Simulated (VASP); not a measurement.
NaScSe2:

```
Na Se Sc
1.0
     3.95183   -0.00060    0.00437
    -0.00120    8.03041    0.03924
     0.00597    0.02679    5.38865
Na Se Sc
2 4 2
Direct
  0.97981 0.00733 0.99947
  0.98049 0.49512 0.00647
  0.96702 0.99233 0.49952
  0.50178 0.24404 0.00396
  0.99978 0.50036 0.48203
  0.51255 0.74364 0.01140
  0.47459 0.24143 0.50342
  0.49318 0.74781 0.51340
```

```yaml
Program: VASP 6.6.1
Task: relaxation of cell and atoms
Functional: PBEsol
Potentials_or_basis: VASP PAW PBE potentials, release 64 (Na_pv, Se, Sc_sv)
Cutoff: 600 eV
k_mesh: 4 × 2 × 4
Occupations: fermi-dirac, width 0.05 eV
Spin: no spin polarisation
```

At the start: pressure 0.1 GPa; volume 21.38 Å³/atom.

Q: Where does the relaxation end?

A: Over 23 steps the energy falls by 21.0 meV/atom and the volume is 21.23 Å³/atom (-0.7 %); space group P1 (No. 1, to 0.1 Å) before, P4/mmm (No. 123, to 0.1 Å).

The path:
```tsv
step	energy change (eV)	largest force (eV/Å)	pressure (GPa)	volume (Å³)
1	0.0000	0.9635	0.07	171.00
2	-0.0980	0.4394	-0.31	171.22
3	-0.1346	0.2448	-0.57	171.46
4	-0.1511	0.2197	0.29	169.20
5	-0.1516	0.2162	0.48	168.73
6	-0.1612	0.0923	0.11	169.67
7	-0.1623	0.0694	-0.06	170.12
8	-0.1643	0.0536	-0.03	169.97
9	-0.1656	0.0426	0.02	169.73
10	-0.1665	0.0383	0.04	169.76
11	-0.1665	0.0377	0.04	169.77
12	-0.1669	0.0283	-0.08	170.07
13	-0.1670	0.0249	-0.12	170.19
14	-0.1673	0.0203	-0.06	170.00
15	-0.1675	0.0162	0.00	169.81
16	-0.1674	0.0286	0.13	169.44
17	-0.1675	0.0186	0.04	169.70
18	-0.1676	0.0155	0.02	169.77
19	-0.1677	0.0139	0.00	169.82
20	-0.1677	0.0135	-0.03	169.92
21	-0.1677	0.0131	-0.01	169.86
22	-0.1677	0.0110	0.00	169.84
23	-0.1678	0.0098	0.00	169.82
```

Final structure:
```
CELL_PARAMETERS angstrom
3.96019 0.00030 -0.00005
0.00057 7.91971 -0.00017
-0.00014 -0.00033 5.41445
ATOMIC_POSITIONS crystal
Na 0.98876 0.99651 0.00204
Na 0.98886 0.49651 0.00218
Se 0.98835 0.99641 0.50205
Se 0.48874 0.24654 0.00243
Se 0.98864 0.49639 0.50214
Se 0.48856 0.74651 0.00235
Sc 0.48969 0.24656 0.50328
Sc 0.48758 0.74664 0.50319
```

Caveat: the k points lie up to 0.40 Å⁻¹ apart in the final cell; the PAW data sets were made with another functional, which shifts forces and pressure a little.

The PBEsol cell relaxation behind this (8 atoms in its input) took 34 min of wall time on one MPI rank of Intel Xeon Platinum 8488C (Sapphire Rapids). Launch command: `mpirun -np 1 vasp_std > vasp.out`. The host was shared with other jobs, which can slow a run.
